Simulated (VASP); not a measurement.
# Ge (Fd-3m) in VASP: single point with PBEsol

Aim: the single point of Ge with PBEsol.

All numbers are computed with VASP 6.6.1; they aren't measurements. Logs are shortened: lines on timing, memory, paths and dates and some standing lists are left out, and cuts for length are marked.

### 1 The cell of the first run

The structure is cubic, space group Fd-3m (No. 227). The conventional cell has a = 5.676 Å, b = 5.676 Å, c = 5.676 Å, α = 90.00°, β = 90.00°, γ = 90.00°. Ge (site symmetry -43m) has 4 Ge at 2.46 Å within 3.2 Å.

### 2 Single point, PBEsol

File INCAR:

```
SYSTEM = Ge
PREC = Accurate
ENCUT = 500
EDIFF = 1E-6
ISMEAR = 0
SIGMA = 0.1
LREAL = .False.
LASPH = .True.
NELM = 120
ALGO = Normal
ISIF = 2
LWAVE = .False.
LCHARG = .False.
GGA = PS
NBANDS = 21
GGA_COMPAT = .False.
```

File KPOINTS:

```
regular mesh
0
Gamma
  12 12 12
  0 0 0
```

File POSCAR:

```
Ge
1.0
    0.0000000000      2.8378824551      2.8378824551
    2.8378824551      0.0000000000      2.8378824551
    2.8378824551      2.8378824551      0.0000000000
Ge
2
Direct
    0.0000000000      0.0000000000      0.0000000000
    0.2500000000      0.2500000000      0.2500000000
```

Potentials or basis: VASP PAW PBE potentials, release 64 (Ge_d).

Launch:

```console
cat potpaw_PBE.64/Ge_d/POTCAR > POTCAR
mpirun -np 1 vasp_std > vasp.out
```

OUTCAR:

```text
SYSTEM = Ge
   PREC = Accurate
   ENCUT = 500
   EDIFF = 1E-6
   ISMEAR = 0
   LREAL = .False.
   LASPH = .True.
   NELM = 120
   ISIF = 2
   GGA = PS

 ion  position               nearest neighbor table
   1  0.000  0.000  0.000-   2 2.46   2 2.46   2 2.46   2 2.46
   2  0.250  0.250  0.250-   1 2.46   1 2.46   1 2.46   1 2.46

  LATTYP: Found a face centered cubic cell.
 ALAT       =     5.6757649102

  Lattice vectors:

 A1 = (   0.0000000000,   2.8378824551,   2.8378824551)
 A2 = (   2.8378824551,   0.0000000000,   2.8378824551)
 A3 = (   2.8378824551,   2.8378824551,   0.0000000000)

Analysis of symmetry for initial positions (statically):
=====================================================================
 Subroutine PRICEL returns:
 Original cell was already a primitive cell.

 Routine SETGRP: Setting up the symmetry group for a
 face centered cubic supercell.

 Subroutine GETGRP returns: Found 48 space group operations
 (whereof 24 operations were pure point group operations)
 out of a pool of 48 trial point group operations.

The static configuration has the point symmetry T_d .
 The point group associated with its full space group is O_h .

Analysis of symmetry for dynamics (positions and initial velocities):
=====================================================================
 Subroutine PRICEL returns:
 Original cell was already a primitive cell.

 Routine SETGRP: Setting up the symmetry group for a
 face centered cubic supercell.

 Subroutine GETGRP returns: Found 48 space group operations
 (whereof 24 operations were pure point group operations)
 out of a pool of 48 trial point group operations.

The dynamic configuration has the point symmetry T_d .
 The point group associated with its full space group is O_h .

 Subroutine INISYM returns: Found 48 space group operations
 (whereof 24 operations are pure point group operations),
 and found     1 'primitive' translations

----------------------------------------------------------------------------------------

                                     Primitive cell

  volume of cell :      45.7102

  direct lattice vectors                    reciprocal lattice vectors
     0.000000000  2.837882455  2.837882455    -0.176187706  0.176187706  0.176187706
     2.837882455  0.000000000  2.837882455     0.176187706 -0.176187706  0.176187706
     2.837882455  2.837882455  0.000000000     0.176187706  0.176187706 -0.176187706

  length of vectors
     4.013371856  4.013371856  4.013371856     0.305166059  0.305166059  0.305166059

  position of ions in fractional coordinates (direct lattice)
     0.000000000  0.000000000  0.000000000
     0.250000000  0.250000000  0.250000000

  ion indices of the primitive-cell ions
   primitive index   ion index
                 1           1
                 2           2

----------------------------------------------------------------------------------------

 KPOINTS: regular mesh

Automatic generation of k-mesh.
 Grid dimensions read from file:
 generate k-points for:   12   12   12

 Generating k-lattice:

  Cartesian coordinates                     Fractional coordinates (reciprocal lattice)
    -0.014682309  0.014682309  0.014682309     0.083333333  0.000000000  0.000000000
     0.014682309 -0.014682309  0.014682309     0.000000000  0.083333333  0.000000000
     0.014682309  0.014682309 -0.014682309     0.000000000  0.000000000  0.083333333

  Length of vectors
     0.025430505  0.025430505  0.025430505

  Shift w.r.t. Gamma in fractional coordinates (k-lattice)
     0.000000000  0.000000000  0.000000000

 Subroutine IBZKPT returns following result:
 ===========================================

 Found     72 irreducible k-points:

 Following reciprocal coordinates:
            Coordinates               Weight
  0.000000  0.000000  0.000000      1.000000
  0.083333  0.000000  0.000000      8.000000
  0.166667  0.000000  0.000000      8.000000
  0.250000  0.000000  0.000000      8.000000
  0.333333  0.000000  0.000000      8.000000
  0.416667  0.000000  0.000000      8.000000
[... 16 lines left out ...]
  0.500000  0.166667  0.000000     24.000000
 -0.416667  0.166667  0.000000     24.000000
 [... further k-points ...]
   k-points           NKPTS =     72   k-points in BZ     NKDIM =     72   number of bands    NBANDS=     21
   number of dos      NEDOS =    301   number of ions     NIONS =      2
   total plane-waves  NPLWV =  27000
   dimension x,y,z NGX =    30 NGY =   30 NGZ =   30
   dimension x,y,z NGXF=    60 NGYF=   60 NGZF=   60
   ions per type =               2
   NGX,Y,Z   is equivalent  to a cutoff of  12.43, 12.43, 12.43 a.u.
   NGXF,Y,Z  is equivalent  to a cutoff of  24.85, 24.85, 24.85 a.u.
 SYSTEM =  Ge
   PREC   = accura    normal or accurate (medium, high low for compatibility)
   ISTART =      0    job   : 0-new  1-cont  2-samecut
   ICHARG =      2    charge: 1-file 2-atom 10-const
   ISPIN  =      1    spin polarized calculation?
   LNONCOLLINEAR =      F non collinear calculations
   LSORBIT =      F    spin-orbit coupling
   LASPH  =      T    aspherical Exc in radial PAW
   ENCUT  =  500.0 eV  36.75 Ry    6.06 a.u.   7.32  7.32  7.32*2*pi/ulx,y,z
   NELM   =    120;   NELMIN=  2; NELMDL= -5     # of ELM steps
   EDIFF  = 0.1E-05   stopping-criterion for ELM
   LREAL  =      F    real-space projection
   EDIFFG = 0.1E-04   stopping-criterion for IOM
   NSW    =      0    number of steps for IOM
   IBRION =     -1    ionic relax: 0-MD 1-quasi-New 2-CG
   NFREE  =      0    steps in history (QN), initial steepest desc. (CG)
   ISIF   =      2    stress and relaxation
   ISYM   =      2    0-nonsym 1-usesym 2-fastsym
   POTIM  = 0.5000    time-step for ionic-motion
   TEBEG  =    0.0;   TEEND  =   0.0 temperature during run
   PSTRESS=    0.0 pullay stress
   NELECT =      28.0000    total number of electrons
   NUPDOWN=      -1.0000    fix difference up-down
   EMIN   =  10.00;   EMAX   =-10.00  energy-range for DOS
   EFERMI =   0.00;   METHOD = LEGACY
   ISMEAR =     0;   SIGMA  =   0.10  broadening in eV -4-tet -1-fermi 0-gaus
   EFERMI_NEDOS =   21; number of points for ismear=-14 and -15
   IALGO  =     38    algorithm
   IMIX   =      4    mixing-type and parameters
     AMIX     =   0.40;   BMIX     =  1.00
     AMIX_MAG =   1.60;   BMIX_MAG =  1.00
  volume/ion in A,a.u.               =      22.86       154.23
  Fermi-wavevector in a.u.,A,eV,Ry     =   1.390347  2.627374 26.300931  1.933064
  Thomas-Fermi vector in A             =   2.514290
   LORBIT       =      0    0 simple, 1 ext, 2 COOP (PROOUT), +10 PAW based schemes
   GGA     = PS    functional components
   LHFCALC =     F    Hartree Fock is set to
   AEXX    =    0.0000 exact exchange contribution
   IVDW    =     0    specifies the selected vdW correction
   LEPSILON=     F    determine dielectric tensor
   LRPA    =     F    only Hartree local field effects (RPA)
 non-spin polarized calculation
 Gauss-broadening in eV      SIGMA  =   0.10
  energy-cutoff  :      500.00
  volume of cell :       45.71
 maximum number of plane-waves:      1211
 NGX is ok and might be reduce to    30

 number of electron      28.0000014 magnetization

 Free energy of the ion-electron system (eV)
  ---------------------------------------------------
  ext. energy  EPLUGINS =         0.00000000
  ---------------------------------------------------
  free energy    TOTEN  =        -9.87352226 eV

  energy without entropy =       -9.87327051  energy(sigma->0) =       -9.87339639

 E-fermi :   4.7779     XC(G=0): -10.0839

 val. band max:        4.7691118652   @ k =   0.0000   0.0000   0.0000
 cond. band min:       4.8629443452   @ k =   0.5000   0.0000   0.0000
 fundamental gap:      0.0938324801
 Fermi energy:         4.7778645109

 k-point     1 :       0.0000    0.0000    0.0000
  band No.  band energies     occupation
      1     -19.9800      2.00000
      2     -19.9800      2.00000
      3     -19.9800      2.00000
      4     -19.9440      2.00000
      5     -19.9440      2.00000
      6     -19.7371      2.00000
[... 13 lines left out ...]
     20      14.2239      0.00000
     21      14.2239      0.00000

 k-point     2 :       0.0833    0.0000    0.0000
  band No.  band energies     occupation
      1     -19.9841      2.00000
      2     -19.9841      2.00000
      3     -19.9788      2.00000
      4     -19.9384      2.00000
      5     -19.9384      2.00000
      6     -19.7438      2.00000
[... 13 lines left out ...]
     20      13.6288      0.00000
     21      13.6288      0.00000

 k-point     3 :       0.1667    0.0000    0.0000
  band No.  band energies     occupation
      1     -19.9916      2.00000
      2     -19.9916      2.00000
      3     -19.9757      2.00000
      4     -19.9270      2.00000
      5     -19.9270      2.00000
      6     -19.7539      2.00000
[... 13 lines left out ...]
     20      13.0605      0.00000
     21      13.0605      0.00000

 k-point     4 :       0.2500    0.0000    0.0000
  band No.  band energies     occupation
      1     -19.9977      2.00000
      2     -19.9977      2.00000
      3     -19.9714      2.00000
      4     -19.9161      2.00000
      5     -19.9161      2.00000
      6     -19.7625      2.00000
[... 13 lines left out ...]
     20      13.0367      0.00000
     21      13.0367      0.00000

 k-point     5 :       0.3333    0.0000    0.0000
  band No.  band energies     occupation
      1     -20.0016      2.00000
      2     -20.0016      2.00000
      3     -19.9670      2.00000
      4     -19.9083      2.00000
      5     -19.9083      2.00000
      6     -19.7680      2.00000
[... 13 lines left out ...]
     20      13.6737      0.00000
     21      13.6737      0.00000
[... 382 lines left out ...]
     20      14.3290      0.00000
     21      14.9926      0.00000

 k-point    22 :       0.4167    0.1667    0.0000
  band No.  band energies     occupation
      1     -20.0163      2.00000
      2     -20.0039      2.00000
      3     -19.9568      2.00000
      4     -19.8985      2.00000
      5     -19.8782      2.00000
      6     -19.8138      2.00000
[... 13 lines left out ...]
     20      14.8579      0.00000
     21      15.8554      0.00000

 k-point    23 :       0.5000    0.1667    0.0000
  band No.  band energies     occupation
      1     -20.0202      2.00000
      2     -20.0073      2.00000
      3     -19.9462      2.00000
      4     -19.8898      2.00000
      5     -19.8816      2.00000
      6     -19.8070      2.00000
[... 13 lines left out ...]
     20      15.6233      0.00000
     21      15.9125      0.00000

 k-point    24 :      -0.4167    0.1667    0.0000
  band No.  band energies     occupation
      1     -20.0204      2.00000
      2     -20.0098      2.00000
      3     -19.9406      2.00000
      4     -19.8907      2.00000
      5     -19.8836      2.00000
      6     -19.7937      2.00000
[... 13 lines left out ...]
     20      14.3692      0.00000
     21      14.9440      0.00000

 [... further k-points ...]
[... 5 lines left out ...]
  --------------------------------------------------------------------------------------
  -------------------------------------------------------------------------------------
  Total       -0.1380232     -0.1380232     -0.1380232      0.0000000      0.0000000      0.0000000
  in kB       -4.8378166     -4.8378166     -4.8378166      0.0000000      0.0000000      0.0000000
  external PRESSURE =      -4.8378166 kB  Pullay stress =       0.0000000 kB

 VOLUME and BASIS-vectors are now :
 -----------------------------------------------------------------------------
  energy-cutoff  :      500.00
  volume of cell :       45.71
      direct lattice vectors                 reciprocal lattice vectors
     0.000000000  2.837882455  2.837882455    -0.176187706  0.176187706  0.176187706
     2.837882455  0.000000000  2.837882455     0.176187706 -0.176187706  0.176187706
     2.837882455  2.837882455  0.000000000     0.176187706  0.176187706 -0.176187706

 POSITION                                       TOTAL-FORCE (eV/Angst)
 -----------------------------------------------------------------------------------
      0.00000      0.00000      0.00000        -0.000000      0.000000      0.000000
      1.41894      1.41894      1.41894         0.000000     -0.000000     -0.000000
 -----------------------------------------------------------------------------------
    total drift:                                0.000000     -0.000000      0.000000

  FREE ENERGIE OF THE ION-ELECTRON SYSTEM (eV)
  ---------------------------------------------------
  free  energy   TOTEN  =        -9.8735222595 eV

  energy  without entropy=       -9.8732705121  energy(sigma->0) =       -9.87339639
```

Run time: 52 s. Hardware: 1 thread of Intel Xeon 8481C, shared host; peak memory 0.2 GiB.

Results:

```
Free energy            : -9.8735 eV
Pressure               : -0.5 GPa
Band gap on the k mesh : zero (filled and empty bands touch)
```

Caveat: semilocal functionals underestimate gaps, and a narrow one can read as zero; the PAW data sets were made with another functional, which shifts forces and pressure a little.

The gap in the log of VASP goes by the Fermi energy; the results here count the filled bands.